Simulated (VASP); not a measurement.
**Si2W: single point with r2SCAN**

Si2W:

```
Si W
1.0
    -1.60690    1.60690    3.91495
     1.60690   -1.60690    3.91495
     1.60690    1.60690   -3.91495
Si W
2 1
Direct
  0.33470 0.33470 0.00000
  0.66530 0.66530 0.00000
  0.00000 0.00000 0.00000
```

```
Program             : VASP 6.6.1
Task                : single point
Functional          : r2SCAN
Potentials or basis : VASP PAW PBE potentials, release 64 (Si, W_sv)
Cutoff              : 550 eV
k mesh              : 8 × 8 × 8
Occupations         : gaussian, width 0.1 eV
Spin                : no spin polarisation
```

| Property | Result |
| --- | --- |
| Pressure | -1.0 GPa |
| Largest force | 0.066 eV/Å |
| Band gap on the k mesh | zero (bands 11 and 12 overlap by 1.23 eV) |

Forces in eV/Å, atoms in the order of the input:
```
Si   0.000  0.000  0.066
Si   0.000  0.000 -0.066
W    0.000  0.000  0.000
```

Stress tensor (GPa, compression positive):
```
-0.33  0.00  0.00
 0.00 -0.33  0.00
 0.00  0.00 -2.23
```

Levels at points of the mesh, in eV from the Fermi level:
| k point | band 8 | band 9 | band 10 | band 11 | band 12 | band 13 | band 14 | band 15 |
| --- | --- | --- | --- | --- | --- | --- | --- | --- |
| (0.00, 0.00, 0.00) | -3.26 | -2.92 | -2.92 | 0.73 | 3.12 | 3.29 | 3.32 | 3.32 |
| (0.50, 0.00, 0.00) | -5.10 | -2.86 | -2.75 | -0.37 | 3.04 | 3.12 | 4.28 | 4.89 |
| (0.50, 0.50, 0.00) | -5.58 | -5.20 | -3.35 | -1.87 | 3.13 | 3.41 | 3.53 | 4.25 |
| (0.50, 0.50, 0.50) | -2.56 | -0.84 | -0.84 | -0.42 | -0.42 | 0.91 | 4.97 | 5.62 |

It took 3.9 min on 1 thread of Intel Xeon 8481C, with other jobs on the host, peak memory 0.24 GiB.

Caveat: the PAW data sets were made with another functional, which shifts forces and pressure a little; spin-orbit coupling is left out, which moves the levels of the heavy elements.
